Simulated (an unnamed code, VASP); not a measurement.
## Se: VASP beside the unnamed code

Contents of INCAR:

```
SYSTEM = Se
  PREC = Accurate
  ENCUT = 520
  EDIFF = 1E-6
  ISMEAR = 0
  SIGMA = 0.05
  LREAL = .False.
  LASPH = .True.
  NELM = 80
  ALGO = Normal
  ISIF = 2
  LWAVE = .False.
  LCHARG = .False.
  GGA = PE
  NBANDS = 9
```

KPOINTS

```
regular mesh
0
Gamma
  18 18 18
  0 0 0
```

File POSCAR:

```
Se
1.0
   -1.7195032417      1.7195032417      1.7195032417
    1.7195032417     -1.7195032417      1.7195032417
    1.7195032417      1.7195032417     -1.7195032417
Se
1
Direct
    0.0000000000      0.0000000000      0.0000000000
```

Input for the unnamed code:

```yaml
crystal:
  lattice:
    - [-1.7195032417, 1.7195032417, 1.7195032417]
    - [1.7195032417, -1.7195032417, 1.7195032417]
    - [1.7195032417, 1.7195032417, -1.7195032417]
  atoms:
    - { symbol: Se, position: [0.0, 0.0, 0.0] }
basis:
  ecutwfc: 420
  ecutrho_ratio: 4
kpoints:
  mp_grid: { grid: [18, 18, 18] }
hamiltonian:
  xc: pbe
scf:
  occupations: { method: gaussian, width: 0.05 }
output:
  forces: true
  stress: true
  eigenvalues: true
```

Alike in both runs: task single point; functional PBE; k mesh 18 × 18 × 18; occupations gaussian, width 0.05 eV; no spin polarisation.

|  | VASP | unnamed code |
| --- | --- | --- |
| version | VASP 6.6.1 | unnamed code |
| potentials or method | VASP PAW PBE potentials, release 64 (Se) | scalar-relativistic, plane waves, PAW |
| plane-wave cutoff (eV) | 520 | 420 |
| valence electrons in the cell | 6 | 16 |

|  | VASP | unnamed code | unnamed code less VASP |
| --- | --- | --- | --- |
| gap on the k mesh at the Fermi level (eV) | none | none | - |
| pressure (GPa) | 0.0 | 0.0 | +0.01 |

A gap of «none» marks a metal or a gap that the smearing closes. With one functional, cell and mesh, what is left measures potentials, basis and numerics. VASP's potentials hold 6 valence electrons a cell and the unnamed code's 16, so a difference there can come from the potentials and not from the codes.

Time and hardware:

|  | VASP | unnamed code |
| --- | --- | --- |
| wall time | not given | 2.9 s |
| run on | 1 core | 1 thread |
| processor | Intel Xeon Platinum 8488C (Sapphire Rapids) | Arm Neoverse V1 |
| launch command | `mpirun -np 1 vasp_std > vasp.out` | `dft run input.yaml --threads 1 --pin off --max-ram 2560MiB --backend cpu --events-out ev --progress --plain --runs-dir out` |

Each time is that of a single run on a shared host, so it is rough. A run may also have computed things that aren't shown. The unnamed code was a development build.
